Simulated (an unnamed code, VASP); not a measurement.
# Two plane-wave programs on TiHg

File INCAR:

```
ALGO = Normal ; EDIFF = 1E-6
EDIFFG = -0.005 ; ENCUT = 600
GGA = CA ; IBRION = 2
ISIF = 3 ; ISMEAR = 0
LASPH = True ; LCHARG = False
LREAL = False ; LWAVE = False
NELM = 100 ; NSW = 70
PREC = Accurate ; SIGMA = 0.1
```

File KPOINTS:

```
k-points
0
Gamma
  14 14 10
```

Contents of POSCAR:

```
TiHg
1.0
    3.0140457173      0.0000000000      0.0000000000
    0.0000000000      3.0140457173      0.0000000000
    0.0000000000      0.0000000000      4.1212224031
Ti Hg
1 1
Direct
    0.5000000000      0.5000000000      0.5000000000
    0.0000000000      0.0000000000      0.0000000000
```

Input for the unnamed code:

```yaml
crystal:
  lattice:
    - [3.0140457173, 0.0, 0.0]
    - [0.0, 3.0140457173, 0.0]
    - [0.0, 0.0, 4.1212224031]
  atoms:
    - { symbol: Ti, position: [0.5, 0.5, 0.5] }
    - { symbol: Hg, position: [0.0, 0.0, 0.0] }
basis:
  ecutwfc: 420
kpoints:
  mp_grid: { grid: [14, 14, 10] }
hamiltonian:
  xc: lda
scf:
  occupations: { method: gaussian, width: 0.1 }
output:
  forces: true
  stress: true
  eigenvalues: true
relax:
  adjacent_minimum: "off"
  f_tol: 0.005
  max_steps: 50
  cell: { stress_tol: 0.05 }
```

Alike in both runs: task relaxation of cell and atoms; functional LDA; k mesh 14 × 14 × 10; occupations gaussian, width 0.1 eV; no spin polarisation.

|  | VASP | unnamed code |
| --- | --- | --- |
| version | VASP 6.6.1 | unnamed code |
| potentials or method | VASP PAW LDA potentials, release 64 (Ti_sv, Hg) | scalar-relativistic, plane waves, PAW |
| plane-wave cutoff (eV) | 600 | 420 |
| valence electrons in the cell | 24 | 32 |

|  | VASP | unnamed code | unnamed code less VASP |
| --- | --- | --- | --- |
| gap on the k mesh at the Fermi level, each at its own relaxed structure (eV) | none | none | - |
| relaxed volume (Å³/atom) | 17.41 | 17.27 | -0.146 |
| relaxed length of the cell vector where the two differ most in proportion (Å) | 2.939 | 2.929 | -0.0102 |

LDA's correlation is that of Perdew and Zunger in VASP and of Perdew and Wang (1992) in the unnamed code. A gap of «none» marks a metal or a gap that the smearing closes. VASP's potentials hold 24 valence electrons a cell and the unnamed code's 32, so a difference there can come from the potentials and not from the codes.

Spin-orbit coupling is off throughout.

Time and hardware:

|  | unnamed code | VASP |
| --- | --- | --- |
| wall time | 41 s | not given |
| run on | 1 thread | 1 core |
| processor | Arm Neoverse V2 | Intel Xeon 6975P-C (Granite Rapids) |
| launch command | `dft run input.yaml --threads 1 --pin off --max-ram 2560MiB --backend cpu --events-out ev --progress --plain --runs-dir out` | `mpirun -np 1 vasp_std > vasp.out` |

Each run was timed once on a shared host, so it is rough. The unnamed code's time covers its whole relaxation, of 6 steps. The unnamed code was a development build.
